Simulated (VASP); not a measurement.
Bi4F: single point with PBE

Crystal: Bi4F.

```
Bi F
1.0
     5.31145    0.00000    0.00000
     0.00000    5.31145    0.00000
     0.00000    0.00000    5.31145
Bi F
4 1
Direct
  0.28524 0.28524 0.28524
  0.71476 0.71476 0.28524
  0.28524 0.71476 0.71476
  0.71476 0.28524 0.71476
  0.00000 0.00000 0.00000
```

```
Program             : VASP 6.6.1
Task                : single point
Functional          : PBE
Potentials or basis : VASP PAW PBE potentials, release 64 (Bi_d, F)
Cutoff              : 600 eV
k mesh              : 8 × 8 × 8
Occupations         : gaussian, width 0.1 eV
Spin                : no spin polarisation
```

* Pressure: -0.1 GPa
* Band gap on the k mesh: zero (an odd number of electrons rules out a gap without spin polarisation)

Levels at points of the mesh, in eV from the Fermi level:
| k point | band 31 | band 32 | band 33 | band 34 | band 35 | band 36 |
| --- | --- | --- | --- | --- | --- | --- |
| (0.00, 0.00, 0.00) | -3.18 | 0.52 | 0.52 | 0.52 | 0.76 | 0.76 |
| (0.50, 0.00, 0.00) | -1.39 | -1.16 | -0.86 | -0.86 | -0.31 | 0.85 |
| (0.50, 0.50, 0.00) | -2.50 | -2.09 | -0.53 | 0.23 | 0.23 | 1.64 |
| (0.50, 0.50, 0.50) | -3.03 | -2.81 | 2.11 | 2.11 | 3.06 | 3.06 |

Wall time 3.7 min on 1 thread of Intel Xeon 8481C, with other jobs on the host, peak memory 0.37 GiB.

Caveat: spin-orbit coupling is left out, which moves the levels of the heavy elements.
